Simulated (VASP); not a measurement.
Input of a VASP 6.6.1 run:

The input INCAR:

```
SYSTEM = Pd
PREC = Accurate
ENCUT = 500
EDIFF = 1E-6
ISMEAR = -1
SIGMA = 0.1
LREAL = .False.
LASPH = .True.
NELM = 120
ALGO = Normal
ISIF = 2
LWAVE = .False.
LCHARG = .False.
GGA = CA
NBANDS = 11
GGA_COMPAT = .False.
```

Contents of KPOINTS:

```
regular mesh
0
Gamma
  23 23 23
  0 0 0
```

File POSCAR:

```
Pd
1.0
    0.0000000000      1.9209701598      1.9209701598
    1.9209701598      0.0000000000      1.9209701598
    1.9209701598      1.9209701598      0.0000000000
Pd
1
Direct
    0.0000000000      0.0000000000      0.0000000000
```

Potentials or basis: VASP PAW LDA potentials, release 64 (Pd).

Launch:

```sh
$ cat potpaw_LDA.64/Pd/POTCAR > POTCAR
$ mpirun -np 1 vasp_std > vasp.out
```

Estimate the band gap on the k mesh.

zero (bands 5 and 6 overlap by 1.69 eV).

What does it give for the pressure?

0.2 GPa.

Time and hardware: the LDA single point behind this needed 30 s on one MPI rank of Intel Xeon 8259CL. The host was shared with other jobs.
